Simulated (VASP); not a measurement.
# GdO (F-43m) in VASP: single point with r2SCAN

Aim: the single point of GdO with r2SCAN.

Everything below comes from runs of VASP 6.6.1. Logs are shortened: lines on timing, memory, paths and dates and some standing lists are left out, and cuts for length are marked.

### 1 The cell of the first run

It takes space group F-43m (No. 216, cubic). The conventional cell has a = 5.360 Å, b = 5.360 Å, c = 5.360 Å, α = 90.00°, β = 90.00°, γ = 90.00°. Within 3.1 Å of Gd (site symmetry -43m) lie 4 O at 2.32 Å. O (site symmetry -43m) has 4 Gd at 2.32 Å within 3.1 Å.

### 2 Single point, r2SCAN, collinear spin, antiferromagnetic start

File POSCAR:

```
GdO
1.0
    0.0000000000      2.6798210696      2.6798210696
    5.3596421392      2.6798210696      2.6798210696
    5.3596421392      5.3596421392      0.0000000000
Gd O
2 2
Direct
    0.0000000000      0.0000000000      0.0000000000
    0.0000000000      0.0000000000      0.5000000000
    0.2500000000      0.2500000000      0.0000000000
    0.2500000000      0.2500000000      0.5000000000
```

File INCAR.step1:

```
SYSTEM = GdO
PREC = Accurate
ENCUT = 800
ISMEAR = 0
SIGMA = 0.05
LREAL = .False.
LASPH = .True.
NELM = 200
ISPIN = 2
MAGMOM = 7 -7 0 0
LMAXMIX = 6
NBANDS = 36
GGA = PE
ALGO = Normal
EDIFF = 1E-5
LWAVE = .True.
LCHARG = .False.
GGA_COMPAT = .False.
KPAR = 4
```

File INCAR.step2:

```
SYSTEM = GdO
PREC = Accurate
ENCUT = 800
EDIFF = 1E-6
ISMEAR = 0
SIGMA = 0.05
LREAL = .False.
LASPH = .True.
NELM = 200
ALGO = Normal
ISIF = 2
LWAVE = .False.
LCHARG = .False.
ISPIN = 2
MAGMOM = 7 -7 0 0
LORBIT = 11
LMAXMIX = 6
METAGGA = R2SCAN
LMIXTAU = .True.
NBANDS = 36
ISTART = 1
GGA_COMPAT = .False.
KPAR = 4
```

File KPOINTS:

```
regular mesh
0
Gamma
  12 12 6
  0 0 0
```

Potentials or basis: VASP PAW PBE potentials, release 64 (Gd, O).

Launch:

```sh
cat potpaw_PBE.64/Gd/POTCAR potpaw_PBE.64/O/POTCAR > POTCAR
cp INCAR.step1 INCAR
mpirun -np 4 vasp_std > vasp.out
cp INCAR.step2 INCAR
mpirun -np 4 vasp_std > vasp.out
```

OUTCAR:

```text
SYSTEM = GdO
   PREC = Accurate
   ENCUT = 800
   EDIFF = 1E-6
   ISMEAR = 0
   LREAL = .False.
   LASPH = .True.
   NELM = 200
   ISIF = 2
   ISPIN = 2
   LORBIT = 11
   METAGGA = R2SCAN
   ISTART = 1

 ion  position               nearest neighbor table
   1  0.000  0.000  0.000-   3 2.32   4 2.32   4 2.32   3 2.32
   2  0.000  0.000  0.500-   4 2.32   3 2.32   3 2.32   4 2.32
   3  0.250  0.250  0.000-   1 2.32   2 2.32   1 2.32   2 2.32
   4  0.250  0.250  0.500-   2 2.32   1 2.32   1 2.32   2 2.32

  LATTYP: Found a simple tetragonal cell.
 ALAT       =     3.7898393014
 C/A-ratio  =     1.4142135624

  Lattice vectors:

 A1 = (   0.0000000000,  -2.6798210696,   2.6798210696)
 A2 = (   0.0000000000,  -2.6798210696,  -2.6798210696)
 A3 = (   5.3596421392,   0.0000000000,   0.0000000000)

Analysis of symmetry for initial positions (statically):
=====================================================================
 Subroutine PRICEL returns following result:

  LATTYP: Found a face centered cubic cell.
 ALAT       =     5.3596421392
[... 12 lines left out ...]
 Subroutine GETGRP returns: Found  8 space group operations
 (whereof  8 operations were pure point group operations)
 out of a pool of 16 trial point group operations.

The static configuration has the point symmetry D_2d.

Analysis of symmetry for dynamics (positions and initial velocities):
=====================================================================
 Subroutine PRICEL returns following result:

  LATTYP: Found a face centered cubic cell.
 ALAT       =     5.3596421392
[... 12 lines left out ...]
 Subroutine GETGRP returns: Found  8 space group operations
 (whereof  8 operations were pure point group operations)
 out of a pool of 16 trial point group operations.

The dynamic configuration has the point symmetry D_2d.

Analysis of structural, dynamic, and magnetic symmetry:
=====================================================================
 Subroutine PRICEL returns following result:

  LATTYP: Found a face centered cubic cell.
 ALAT       =     5.3596421392
[... 12 lines left out ...]
 Subroutine GETGRP returns: Found  8 space group operations
 (whereof  8 operations were pure point group operations)
 out of a pool of 16 trial point group operations.

The overall configuration has the point symmetry D_2d.

 Subroutine INISYM returns: Found  8 space group operations
 (whereof  8 operations are pure point group operations),
 and found     2 'primitive' translations

----------------------------------------------------------------------------------------

                                     Primitive cell

  volume of cell :      38.4900

  direct lattice vectors                    reciprocal lattice vectors
    -2.679821070  2.679821070  0.000000000    -0.186579621  0.186579621 -0.186579621
    -2.679821070  0.000000000  2.679821070    -0.186579621 -0.186579621  0.186579621
     0.000000000  2.679821070  2.679821070     0.186579621  0.186579621  0.186579621

  length of vectors
     3.789839301  3.789839301  3.789839301     0.323165384  0.323165384  0.323165384

  position of ions in fractional coordinates (direct lattice)
     0.000000000  0.000000000  0.000000000
     0.750000000  0.750000000  0.750000000

  ion indices of the primitive-cell ions
   primitive index   ion index
                 1           1
                 2           3

----------------------------------------------------------------------------------------

 KPOINTS: regular mesh

Automatic generation of k-mesh.
 Grid dimensions read from file:
 generate k-points for:   12   12    6

 Generating k-lattice:

  Cartesian coordinates                     Fractional coordinates (reciprocal lattice)
    -0.015548302  0.015548302  0.015548302     0.083333333  0.000000000  0.000000000
     0.015548302 -0.015548302  0.015548302     0.000000000  0.083333333  0.000000000
     0.000000000  0.031096604 -0.031096604     0.000000000  0.000000000  0.166666667

  Length of vectors
     0.026930449  0.026930449  0.043977238

  Shift w.r.t. Gamma in fractional coordinates (k-lattice)
     0.000000000  0.000000000  0.000000000

 Subroutine IBZKPT returns following result:
 ===========================================

 Found    100 irreducible k-points:

 Following reciprocal coordinates:
            Coordinates               Weight
  0.000000  0.000000  0.000000      1.000000
  0.083333  0.000000  0.000000      8.000000
  0.166667  0.000000  0.000000      8.000000
  0.250000  0.000000  0.000000      8.000000
  0.333333  0.000000  0.000000      8.000000
  0.416667  0.000000  0.000000      8.000000
[... 16 lines left out ...]
  0.500000  0.166667  0.000000      8.000000
 -0.416667  0.166667  0.000000     16.000000
 [... further k-points ...]
   k-points           NKPTS =    100   k-points in BZ     NKDIM =    100   number of bands    NBANDS=     36
   number of dos      NEDOS =    301   number of ions     NIONS =      4
   total plane-waves  NPLWV = 161280
   dimension x,y,z NGX =    36 NGY =   64 NGZ =   70
   dimension x,y,z NGXF=    72 NGYF=  128 NGZF=  140
   ions per type =               2   2
   NGX,Y,Z   is equivalent  to a cutoff of  15.79, 16.21, 15.35 a.u.
   NGXF,Y,Z  is equivalent  to a cutoff of  31.58, 32.42, 30.71 a.u.
 SYSTEM =  GdO
   PREC   = accura    normal or accurate (medium, high low for compatibility)
   ISTART =      1    job   : 0-new  1-cont  2-samecut
   ICHARG =      0    charge: 1-file 2-atom 10-const
   ISPIN  =      2    spin polarized calculation?
   LNONCOLLINEAR =      F non collinear calculations
   LSORBIT =      F    spin-orbit coupling
   LASPH  =      T    aspherical Exc in radial PAW
   ENCUT  =  800.0 eV  58.80 Ry    7.67 a.u.   8.74 15.14 17.48*2*pi/ulx,y,z
   NELM   =    200;   NELMIN=  2; NELMDL=  0     # of ELM steps
   EDIFF  = 0.1E-05   stopping-criterion for ELM
   LREAL  =      F    real-space projection
[... 7 lines left out ...]
   TEBEG  =    0.0;   TEEND  =   0.0 temperature during run
   PSTRESS=    0.0 pullay stress
   NELECT =      48.0000    total number of electrons
   NUPDOWN=      -1.0000    fix difference up-down
   EMIN   =  10.00;   EMAX   =-10.00  energy-range for DOS
   EFERMI =   0.00;   METHOD = LEGACY
   ISMEAR =     0;   SIGMA  =   0.05  broadening in eV -4-tet -1-fermi 0-gaus
   EFERMI_NEDOS =   21; number of points for ismear=-14 and -15
   IALGO  =     38    algorithm
   IMIX   =      4    mixing-type and parameters
     AMIX     =   0.40;   BMIX     =  1.00
     AMIX_MAG =   1.60;   BMIX_MAG =  1.00
  volume/ion in A,a.u.               =      19.24       129.87
  Fermi-wavevector in a.u.,A,eV,Ry     =   1.398608  2.642987 26.614428  1.956105
  Thomas-Fermi vector in A             =   2.521750
   LORBIT       =     11    0 simple, 1 ext, 2 COOP (PROOUT), +10 PAW based schemes
   METAGGA = R2SCAN    functional components
   LHFCALC =     F    Hartree Fock is set to
   AEXX    =    0.0000 exact exchange contribution
   IVDW    =     0    specifies the selected vdW correction
   LEPSILON=     F    determine dielectric tensor
   LRPA    =     F    only Hartree local field effects (RPA)
 spin polarized calculation
 Gauss-broadening in eV      SIGMA  =   0.05
  energy-cutoff  :      800.00
  volume of cell :       76.98
 maximum number of plane-waves:      4012
   NGX = 17   NGY = 31   NGZ = 35

 number of electron      47.9999997 magnetization      -0.0000000

 number of electron      47.9999997 magnetization       0.0000000

 Free energy of the ion-electron system (eV)
  ---------------------------------------------------
  ext. energy  EPLUGINS =         0.00000000
  ---------------------------------------------------
  free energy    TOTEN  =      -105.29501044 eV

  energy without entropy =     -105.28734273  energy(sigma->0) =     -105.29117659

 E-fermi :   4.2314     XC(G=0): -10.8171

 val. band max:        4.2241536610   @ k =  -0.1667   0.3333   0.3333
 cond. band min:       4.2332473256   @ k =   0.3333   0.0000   0.1667
 fundamental gap:      0.0090936647
 Fermi energy:         4.2313949027

 spin component 1

 k-point     1 :       0.0000    0.0000    0.0000
  band No.  band energies     occupation
      1     -43.0541      1.00000
      2     -39.3438      1.00000
      3     -20.4159      1.00000
      4     -19.7224      1.00000
      5     -19.7224      1.00000
      6     -17.9862      1.00000
[... 925 lines left out ...]
     35       7.2986      0.00000
     36       7.7768      0.00000

 [... further k-points ...]

 spin component 2

 k-point     1 :       0.0000    0.0000    0.0000
  band No.  band energies     occupation
      1     -43.0541      1.00000
      2     -39.3438      1.00000
      3     -20.4159      1.00000
      4     -19.7224      1.00000
      5     -19.7224      1.00000
      6     -17.9862      1.00000
[... 925 lines left out ...]
     35       7.2986      0.00000
     36       7.7768      0.00000

 [... further k-points ...]

------------------------ aborting loop because EDIFF is reached ----------------------------------------

  FORCE on cell =-STRESS in cart. coord.  units (eV):
  Direction    XX          YY          ZZ          XY          YZ          ZX
  --------------------------------------------------------------------------------------
  -------------------------------------------------------------------------------------
  Total       -0.2609571     -0.3295491     -0.3295491     -0.0000000      0.0000000      0.0000000
  in kB       -5.4312820     -6.8588828     -6.8588828     -0.0000000      0.0000000      0.0000000
  external PRESSURE =      -6.3830159 kB  Pullay stress =       0.0000000 kB

 VOLUME and BASIS-vectors are now :
 -----------------------------------------------------------------------------
  energy-cutoff  :      800.00
  volume of cell :       76.98
      direct lattice vectors                 reciprocal lattice vectors
     0.000000000  2.679821070  2.679821070    -0.186579621  0.186579621  0.186579621
     5.359642139  2.679821070  2.679821070     0.186579621 -0.186579621  0.186579621
     5.359642139  5.359642139  0.000000000     0.000000000  0.186579621 -0.186579621

 POSITION                                       TOTAL-FORCE (eV/Angst)
 -----------------------------------------------------------------------------------
      0.00000      0.00000      0.00000         0.000000     -0.000000     -0.000000
      2.67982      2.67982      0.00000        -0.000000     -0.000000      0.000000
      1.33991      1.33991      1.33991        -0.000000      0.000000     -0.000000
      4.01973      4.01973      1.33991         0.000000      0.000000      0.000000
 -----------------------------------------------------------------------------------
    total drift:                                0.000005      0.000000      0.000001

  FREE ENERGIE OF THE ION-ELECTRON SYSTEM (eV)
  ---------------------------------------------------
  free  energy   TOTEN  =      -105.2950104414 eV

  energy  without entropy=     -105.2873427345  energy(sigma->0) =     -105.29117659

 total charge

# of ion       s       p       d       f       tot
--------------------------------------------------
    1        2.036   5.668   0.486   7.032  15.222
    2        2.036   5.668   0.486   7.032  15.222
    3        1.569   3.461   0.000   0.000   5.030
    4        1.569   3.461   0.000   0.000   5.030
--------------------------------------------------
tot          7.211  18.257   0.972  14.065  40.504

 magnetization (x)

# of ion       s       p       d       f       tot
--------------------------------------------------
    1       -0.012  -0.126   0.074   6.802   6.738
    2        0.012   0.126  -0.074  -6.802  -6.738
    3        0.000   0.000   0.000   0.000   0.000
    4        0.000   0.000   0.000   0.000   0.000
--------------------------------------------------
tot          0.000   0.000   0.000   0.000   0.000
```

It took 62 min on 4 MPI ranks of Intel Xeon Platinum 8259CL at 2.50GHz (Skylake/Cascade Lake), shared host; peak memory 1.2 GiB.

Results:

```yaml
Free_energy: -105.2950 eV
Pressure: -0.6 GPa
Band_gap_on_the_k_mesh: zero (filled and empty bands overlap)
Net_moment: 0.00 μB per cell
Site_moments: Gd +6.74, -6.74; O +0.00 μB
Valence_electrons_inside_the_program's_atomic_spheres: Gd 15.22; O 5.03
```

Caveat: the PAW data sets were made with another functional, which shifts forces and pressure a little; spin-orbit coupling is left out, which moves the levels of the heavy elements; semilocal functionals describe open f shells poorly, which spoils levels, moments and volumes. With open d or f shells a metallic result of r2SCAN can be an artefact of self-interaction; +U or a hybrid may open a gap.
